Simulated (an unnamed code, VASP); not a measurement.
## AlGaN2 in VASP and in the unnamed code

```
Al Ga N
1.0
    -3.10993    0.00000    0.00000
     0.00000    5.37824    0.00109
     1.55497   -2.69012   -5.12015
Al Ga N
2 2 4
Direct
  0.00126 0.33344 0.00252
  0.74894 0.41475 0.49789
  0.49789 0.83145 0.99579
  0.25023 0.91852 0.50047
  0.81585 0.15596 0.63169
  0.30791 0.63469 0.61583
  0.56293 0.23485 0.12586
  0.06098 0.72235 0.12195
```

Change from the starting cell: strained cell.

Alike in both runs: functional PBEsol; k mesh 8 × 6 × 8; occupations gaussian, width 0.02 eV; no spin polarisation.

The unnamed code relaxed the structure, and its values are those at the end. VASP's run is a single point on that final structure, the one shown.

|  | VASP | unnamed code |
| --- | --- | --- |
| version | VASP 6.6.1 | unnamed code |
| potentials or method | VASP PAW PBE potentials, release 64 (Al, Ga_d, N) | scalar-relativistic, plane waves, PAW |
| plane-wave cutoff (eV) | 600 | 420 |
| valence electrons in the cell | 52 | 52 |

VASP gave:

- gap on the k mesh at the Fermi level (eV): 3.04
- least direct gap on the mesh (eV): 3.04
- pressure (GPa): 3.8
- rms of the force components (eV/Å): 0.006

Question: Which values does the unnamed code return?

Answer: gap on the k mesh at the Fermi level (eV): 3.03; least direct gap on the mesh (eV): 3.03; pressure (GPa): 4.1; rms of the force components (eV/Å): 0.000.

VASP's potentials were made for PBE, not for PBEsol, and the unnamed code warns of the same on its side. The functional is the same, so the differences come from potentials, cutoffs and numerics. The unnamed code's warnings: stress scf threshold loose.

Time and hardware:

- unnamed code: 14 s of wall time on 8 threads of an Intel Xeon Platinum 8259CL (Skylake/Cascade Lake), started by `dft run input.yaml --threads 8 --pin off --max-ram 20480MiB --backend cpu --events-out ev --progress --plain --runs-dir out`.

Each time is that of a single run on a host shared with other jobs, which can slow it. The unnamed code's time covers its whole relaxation, of 4 steps. The unnamed code was a development build.
